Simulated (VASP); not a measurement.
CoSn2: single point with PBEsol

CoSn2:

```
CELL_PARAMETERS angstrom
-3.16983 3.16983 2.72727
3.16983 -3.16983 2.72727
3.16983 3.16983 -2.72727
ATOMIC_POSITIONS crystal
Co 0.25000 0.25000 0.00000
Co 0.75000 0.75000 0.00000
Sn 0.66670 0.16670 0.83340
Sn 0.16670 0.33330 0.50000
Sn 0.33330 0.83330 0.16660
Sn 0.83330 0.66670 0.50000
```

```
Program                : VASP 6.6.1
Task                   : single point
Functional             : PBEsol
Potentials or basis    : VASP PAW PBE potentials, release 64 (Co, Sn_d)
Cutoff                 : 520 eV
k mesh                 : 8 × 8 × 8
Occupations            : gaussian, width 0.1 eV
Spin                   : no spin polarisation
Dipole correction      : no
Further INCAR settings : ALGO = Fast; EDIFF = 1e-07; NBANDS = 46
```

The pressure is -3.3 GPa. The largest force is 0.005 eV/Å and the band gap on the k mesh is zero (bands 37 and 38 overlap by 1.54 eV).

Forces in eV/Å, atoms in the order of the input:
```
Co   0.000  0.000  0.000
Co   0.000  0.000  0.000
Sn   0.003  0.003  0.000
Sn  -0.003  0.003  0.000
Sn  -0.003 -0.003  0.000
Sn   0.003 -0.003  0.000
```

Levels at points of the mesh, in eV from the Fermi level:
```csv
k point,band 33,band 34,band 35,band 36,band 37,band 38,band 39,band 40,band 41,band 42
"(0.00, 0.00, 0.00)",-1.86,-1.27,-1.09,-1.03,-0.57,-0.57,0.40,0.44,0.44,0.69
"(0.50, 0.00, 0.00)",-0.98,-0.98,-0.69,-0.69,0.22,0.22,1.87,1.87,3.23,3.23
"(0.50, 0.50, 0.00)",-1.35,-1.08,-1.04,-0.68,-0.56,0.70,0.81,1.31,2.83,3.64
"(0.50, 0.50, 0.50)",-0.83,-0.67,-0.67,0.15,0.26,1.63,2.61,2.70,2.70,2.86
```

It took 3.3 min on 1 thread of AMD EPYC 9R45 (Zen 5) (shared host), peak memory 0.36 GiB.

Caveat: the cell stands under tension; the PAW data sets were made with another functional, which shifts forces and pressure a little; spin-orbit coupling is left out, which moves the levels of the heavy elements; the run has no spin polarisation. Spin polarisation is off, so any magnetic state and its effect on volume and gap are missing.
